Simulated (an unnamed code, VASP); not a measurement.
**Cu4Mo in VASP and in the unnamed code**

```
Cu Mo
1.0
     4.15929    0.00000    0.00000
    -2.07965    3.60205    0.00000
     0.00000    0.00000    4.80931
Cu Mo
4 1
Cartesian
  0.0000 2.4014 3.6390
  0.0000 2.4014 1.1703
  2.0796 1.2007 1.1703
  2.0796 1.2007 3.6390
  0.0000 0.0000 2.4047
```

Alike in both runs: task single point; functional PBE; k mesh 12 × 12 × 8; occupations gaussian, width 0.1 eV; no spin polarisation.

```csv
,VASP,unnamed code
version,VASP 6.6.1,unnamed code
potentials or method,"VASP PAW PBE potentials, release 64 (Cu, Mo_sv)","scalar-relativistic, plane waves, PAW"
plane-wave cutoff (eV),600,420
valence electrons in the cell,58,90
```

```csv
,VASP,unnamed code,unnamed code less VASP
gap on the k mesh at the Fermi level (eV),none,none,-
pressure (GPa),0.5,0.0,-0.49
```

A gap of «none» marks a metal or a gap that the smearing closes. VASP's potentials hold 58 valence electrons a cell and the unnamed code's 90, so a difference there can come from the potentials and not from the codes.

Run times:

|  | VASP | unnamed code |
| --- | --- | --- |
| wall time | not given | 172 s |
| run on | 1 core | 1 thread |
| processor | virtual AMD Turin | Intel Xeon at 2.5 GHz (Skylake/Cascade Lake) |
| launch command | `mpirun -np 1 vasp_std > vasp.out` | `dft run input.yaml --threads 1 --pin off --max-ram 2560MiB --backend cpu --events-out ev --progress --plain --runs-dir out` |

Each time is that of a single run on a shared host, so it is rough. A run may also have computed things that aren't shown. The unnamed code was a development build. These times show the scale of the cost.
